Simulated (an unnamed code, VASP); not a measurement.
**Ta3WN2: VASP beside the unnamed code**

```xyz
6
Lattice="6.3824 0.0000 0.0000 -3.1912 5.5273 0.0000 0.0000 0.0000 5.3703" Properties=species:S:1:pos:R:3 pbc="T T T"
Ta    0.0000    3.6849    2.6852
Ta    3.1912    1.8424    2.6852
Ta    0.0000    0.0000    2.6852
W     0.0000    0.0000    0.0000
N     0.0000    3.6849    0.0000
N     3.1912    1.8424    0.0000
```

Alike in both runs: task relaxation of cell and atoms; functional PBE; k mesh 3 × 3 × 4; occupations gaussian, width 0.1 eV; no spin polarisation.

|  | VASP | unnamed code |
| --- | --- | --- |
| version | VASP 6.6.1 | unnamed code |
| potentials or method | VASP PAW PBE potentials, release 64 (Ta_pv, W_sv, N), cutoff 600 eV | scalar-relativistic, plane waves, PAW |
| valence electrons in the cell | 57 | 63 |

|  | VASP | unnamed code | unnamed code less VASP |
| --- | --- | --- | --- |
| gap on the k mesh at the Fermi level, each at its own relaxed structure (eV) | none | none | - |
| relaxed volume (Å³/atom) | 15.50 | 15.47 | -0.026 |
| relaxed cell length with the largest relative difference (Å) | 4.522 | 4.497 | -0.0243 |

A gap of «none» marks a metal or a gap that the smearing closes. VASP's potentials hold 57 valence electrons a cell and the unnamed code's 63, so a difference there can come from the potentials and not from the codes.

The k mesh is coarse, so the values compare programs but aren't converged. Neither program's run includes spin-orbit coupling. Noted on VASP's run: the volume moved by over 15 %.

Time and hardware:

- unnamed code: 85 s of wall time on 1 thread of an Intel Xeon at 2.5 GHz (Skylake/Cascade Lake), started by `dft run input.yaml --threads 1 --pin off --max-ram 2560MiB --backend cpu --events-out ev --progress --plain --runs-dir out`.

Each run was timed once on a shared host, so it is rough. The unnamed code's time covers its whole relaxation, of 10 steps. The unnamed code was a development build.
